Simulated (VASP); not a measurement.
A run of VASP 6.6.1:

Contents of INCAR:

```
SYSTEM = Na
PREC = Accurate
ENCUT = 520
EDIFF = 1E-6
ISMEAR = -1
SIGMA = 0.1
LREAL = .False.
LASPH = .True.
NELM = 100
ALGO = Normal
ISIF = 2
LWAVE = .False.
LCHARG = .False.
GGA = PE
NBANDS = 22
```

Contents of KPOINTS:

```
regular mesh
0
Gamma
  11 11 3
  0 0 0
```

File POSCAR:

```
Na
1.0
    3.8936377506      0.0000000000      0.0000000000
   -1.9468188753      3.3719892052      0.0000000000
    0.0000000000      0.0000000000     12.6486337126
Na
4
Direct
    0.0000000000      0.0000000000      1.0000000000
    0.0000000000      0.0000000000      0.5000000000
    0.3333333333      0.6666666667      0.2500000000
    0.6666666667      0.3333333333      0.7500000000
```

Potentials or basis: VASP PAW PBE potentials, release 64 (Na_pv).

Command:

```bash
$ cat potpaw_PBE.64/Na_pv/POTCAR > POTCAR
$ mpirun -np 1 vasp_std > vasp.out
```

Hardware: 1 thread of Intel(R) Xeon(R) 6975P-C (Granite Rapids), with other jobs on the host.

Problem. Estimate the wall time of this run.

Solution. Run time: 43 s on 1 thread of Intel(R) Xeon(R) 6975P-C (Granite Rapids) (shared host), peak memory 0.29 GiB. Counts: scf iterations 11, k points 32.
